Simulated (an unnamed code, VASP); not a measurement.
**Two plane-wave programs on HfBiH2**

File INCAR:

```
PREC = Accurate ; ENCUT = 600
EDIFF = 1E-6 ; ISMEAR = 0
SIGMA = 0.1 ; LREAL = F
LASPH = T ; NELM = 80
ALGO = Normal ; ISIF = 3
LWAVE = F ; LCHARG = F
GGA = PE ; IBRION = 2
NSW = 90 ; EDIFFG = -0.04
```

File KPOINTS:

```
Automatic mesh
0
Gamma
  6 6 4
```

The input POSCAR:

```
HfBiH2
1.0
    3.5991925400      0.0000000000      0.0000000000
   -1.7995962700      3.1169921700      0.0000000000
    0.0000000000      0.0000000000      5.6362541500
Hf Bi H
1 1 2
Direct
    0.0000000000      0.0000000000      0.5000000000
    0.0000000000      0.0000000000      0.0000000000
    0.0000000000      0.0000000000      0.2324835100
    0.0000000000      0.0000000000      0.7675164900
```

Input for the unnamed code:

```yaml
crystal:
  lattice:
    - [3.59919254, 0.0, 0.0]
    - [-1.79959627, 3.11699217, 0.0]
    - [0.0, 0.0, 5.63625415]
  atoms:
    - { symbol: Hf, position: [0.0, 0.0, 0.5] }
    - { symbol: Bi, position: [0.0, 0.0, 0.0] }
    - { symbol: H, position: [0.0, 0.0, 0.23248351] }
    - { symbol: H, position: [0.0, 0.0, 0.76751649] }
basis:
  ecutwfc: 420
kpoints:
  mp_grid: { grid: [6, 6, 4] }
hamiltonian:
  xc: pbe
scf:
  occupations: { method: gaussian, width: 0.1 }
  lower_state_search: "off"
output:
  forces: true
  stress: true
  eigenvalues: true
relax:
  adjacent_minimum: "off"
  f_tol: 0.04
  max_steps: 70
  cell: { stress_tol: 0.4 }
```

Alike in both runs: task relaxation of cell and atoms; functional PBE; k mesh 6 × 6 × 4; occupations gaussian, width 0.1 eV; no spin polarisation.

|  | VASP | unnamed code |
| --- | --- | --- |
| version | VASP 6.6.1 | unnamed code |
| potentials or method | VASP PAW PBE potentials, release 64 (Hf_pv, Bi_d, H), cutoff 600 eV | scalar-relativistic, plane waves, PAW |
| valence electrons in the cell | 27 | 43 |

|  | VASP | unnamed code | unnamed code less VASP |
| --- | --- | --- | --- |
| gap on the k mesh at the Fermi level, each at its own relaxed structure (eV) | none | none | - |
| relaxed volume (Å³/atom) | 18.91 | 19.10 | +0.187 |
| relaxed cell length with the largest relative difference (Å) | 8.058 | 8.091 | +0.0338 |

A gap of «none» marks a metal or a gap that the smearing closes. VASP's potentials hold 27 valence electrons a cell and the unnamed code's 43, so a difference there can come from the potentials and not from the codes.

Neither program's run includes spin-orbit coupling. Noted on VASP's run: the volume moved by over 15 %.

How long it took:

- unnamed code: 45 s of wall time on 1 thread of an Arm Neoverse V1, started by `dft run input.yaml --threads 1 --pin off --max-ram 2560MiB --backend cpu --events-out ev --progress --plain --runs-dir out`.

Each run was timed once on a host shared with other jobs, which can slow it. The unnamed code's time covers its whole relaxation, of 15 steps. The unnamed code was a development build.
